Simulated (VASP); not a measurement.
Crystal: SnTe.

```
CELL_PARAMETERS angstrom
0.00000 3.61115 3.61115
3.61115 0.00000 3.61115
3.61115 3.61115 0.00000
ATOMIC_POSITIONS crystal
Sn 0.00000 0.00000 0.00000
Te 0.75000 0.75000 0.75000
```

Base run:

* Program: VASP 6.6.1
* Functional: B3LYP
* Potentials or basis: VASP PAW PBE potentials, release 64 (Sn_d, Te)
* Cutoff: 400 eV
* k mesh: 4 × 4 × 4
* Occupations: gaussian, width 0.01 eV
* Spin: no spin polarisation

Its results: band gap on the k mesh 0.86 eV (least direct gap 1.61 eV); pressure 0.8 GPa.

Q: The run is repeated on the same cell with these changes: functional from B3LYP to LDA; potentials or basis from VASP PAW PBE potentials, release 64 (Sn_d, Te) to VASP PAW LDA potentials, release 64 (Sn_d, Te); cutoff from 400 eV to 500 eV. What comes out?

A: Band gap on the k mesh 0.01 eV (least direct gap 0.73 eV); pressure -2.4 GPa.

Caveats: spin-orbit coupling is left out, which moves the levels of the heavy elements; the PAW data sets were made with another functional, which shifts forces and pressure a little (at least some runs); semilocal functionals underestimate gaps, and a narrow one can read as zero (at least some runs).

A k mesh can miss the band edges.

Wall time of the runs with 2 atoms in the input: LDA single point, 19 s; B3LYP single point, 15 min. They ran on one MPI rank of AMD EPYC (Zen 3). Launch command: `mpirun -np 1 vasp_std > vasp.out`. Each time covers all that its run computed. The hosts were shared with other jobs, which can slow a run.
